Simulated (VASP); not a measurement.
A run of VASP 6.6.1 is set up as follows.

File INCAR:

```
SYSTEM = TiB
  ALGO = Normal
  EDIFF = 1E-6
  ENCUT = 500
  GGA_COMPAT = .False.
  ISIF = 2
  ISMEAR = 0
  LASPH = .True.
  LCHARG = .False.
  LREAL = .False.
  LWAVE = .False.
  NBANDS = 14
  NELM = 120
  PREC = Accurate
  SIGMA = 0.1
```

The input KPOINTS:

```
k-points
0
Gamma
  16 16 16
  0 0 0
```

The input POSCAR:

```
TiB
1.0
    0.0000000000      2.4288230812      2.4288230812
    2.4288230812      0.0000000000      2.4288230812
    2.4288230812      2.4288230812      0.0000000000
Ti B
1 1
Direct
    0.7500000000      0.7500000000      0.7500000000
    0.0000000000      0.0000000000      0.0000000000
```

Potentials or basis: VASP PAW LDA potentials, release 64 (Ti_sv, B).

Command:

```bash
$ cat potpaw_LDA.64/Ti_sv/POTCAR potpaw_LDA.64/B/POTCAR > POTCAR
$ mpirun -np 1 vasp_std > vasp.out
```

Question: Estimate the pressure.

Answer: 0.1 GPa.

Question: Predict the band gap on the k mesh.

Answer: Zero (an odd number of electrons rules out a gap without spin polarisation).

Caveat: an odd number of electrons without spin polarisation forces a metal; a magnetic or distorted state may lie lower.

The LDA single point behind this (2 atoms in its input) took 62 s of wall time on one MPI rank of Intel Xeon 8481C. The host was shared with other jobs, which can slow a run.
